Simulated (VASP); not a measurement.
Wanted: the native input for a VASP 6.6.1 run.

```
Task                   : single point
Functional             : r2SCAN
Potentials or basis    : VASP PAW PBE potentials, release 64 (Hg, Te)
Cutoff                 : 550 eV
k mesh                 : 6 × 6 × 6
Occupations            : fermi-dirac, width 0.1 eV
Spin                   : no spin polarisation
Dipole correction      : no
Further INCAR settings : ALGO = Normal; EDIFF = 1e-06; NBANDS = 16
```

HgTe:

```
CELL_PARAMETERS angstrom
-3.04560 3.04560 1.55941
3.04560 -3.04560 1.55941
3.04560 3.04560 -1.55941
ATOMIC_POSITIONS crystal
Hg 0.25000 0.75000 0.50000
Te 0.00000 0.00000 0.00000
```

One way to write it, as run:

POSCAR

```
HgTe
1.0
   -3.0456030000      3.0456030000      1.5594100000
    3.0456030000     -3.0456030000      1.5594100000
    3.0456030000      3.0456030000     -1.5594100000
Hg Te
1 1
Direct
    0.2500000000      0.7500000000      0.5000000000
    0.0000000000      0.0000000000      0.0000000000
```

INCAR.step1

```
  ALGO = Normal
  EDIFF = 1E-5
  ENCUT = 550
  GGA = PE
  GGA_COMPAT = F
  ISMEAR = -1
  LASPH = T
  LCHARG = F
  LREAL = F
  LWAVE = T
  NBANDS = 16
  NELM = 120
  PREC = Accurate
  SIGMA = 0.1
```

INCAR.step2

```
  ALGO = Normal
  EDIFF = 1E-6
  ENCUT = 550
  GGA_COMPAT = F
  ISIF = 2
  ISMEAR = -1
  ISTART = 1
  LASPH = T
  LCHARG = T
  LELF = T
  LMIXTAU = T
  LREAL = F
  LVHAR = T
  LWAVE = F
  METAGGA = R2SCAN
  NBANDS = 16
  NELM = 120
  PREC = Accurate
  SIGMA = 0.1
```

KPOINTS

```
k-points
0
Gamma
  6 6 6
```

Potentials or basis: VASP PAW PBE potentials, release 64 (Hg, Te).

The run is started by

```console
$ cat potpaw_PBE.64/Hg/POTCAR potpaw_PBE.64/Te/POTCAR > POTCAR
$ cp INCAR.step1 INCAR
$ mpirun -np 1 vasp_std > vasp.out
$ cp INCAR.step2 INCAR
$ mpirun -np 1 vasp_std > vasp.out
```

It gave:

```json
{
  "Pressure": "-0.8 GPa",
  "Band gap on the k mesh": "zero (bands 9 and 10 overlap by 3.89 eV)"
}
```

Caveat: the k points lie up to 0.38 Å⁻¹ apart, too coarse for converged energies and pressures of a metal; the PAW data sets were made with another functional, which shifts forces and pressure a little; spin-orbit coupling is left out, which moves the levels of the heavy elements.

Run time: 2.2 min on 1 thread of Intel(R) Xeon(R) Processor (Emerald Rapids), with other jobs on the host, peak memory 0.23 GiB.
